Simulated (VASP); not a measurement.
Here is a VASP 6.6.1 calculation.

File INCAR:

```
PREC     = Accurate       # precision mode
ENCUT    = 500            # plane-wave cutoff, eV
EDIFF    = 1E-6           # SCF threshold, eV
ISMEAR   = 0              # smearing method
SIGMA    = 0.1            # smearing width, eV
LREAL    = False          # projectors in reciprocal space
LASPH    = True           # aspherical terms in the spheres
NELM     = 120            # most SCF steps
ALGO     = Normal         # electronic algorithm
ISIF     = 2              # what is computed and relaxed
LWAVE    = False          # write WAVECAR
LCHARG   = False          # write CHGCAR
GGA      = PE             # functional
IVDW     = 12             # dispersion correction
NBANDS   = 21             # bands
GGA_COMPAT= False
```

Contents of KPOINTS:

```
Automatic mesh
0
Gamma
  12 12 12
```

The input POSCAR:

```
Ge
1.0
    0.0000000000      2.8498423565      2.8498423565
    2.8498423565      0.0000000000      2.8498423565
    2.8498423565      2.8498423565      0.0000000000
Ge
2
Direct
    0.0000000000      0.0000000000      0.0000000000
    0.2500000000      0.2500000000      0.2500000000
```

Potentials or basis: VASP PAW PBE potentials, release 64 (Ge_d).

The run is started by

```sh
$ cat potpaw_PBE.64/Ge_d/POTCAR > POTCAR
$ mpirun -np 1 vasp_std > vasp.out
```

Predict the pressure.

-0.1 GPa.

Predict the dispersion energy per atom.

-0.290 eV.

What does it give for the band gap on the k mesh?

Zero (filled and empty bands touch).

Caveat: semilocal functionals underestimate gaps, and a narrow one can read as zero.

Timing: the PBE+D3(BJ) single point behind this (2 atoms in its input) needed 40 s of wall time on one MPI rank of Intel Xeon 8481C. The host was shared, so the time is rough.
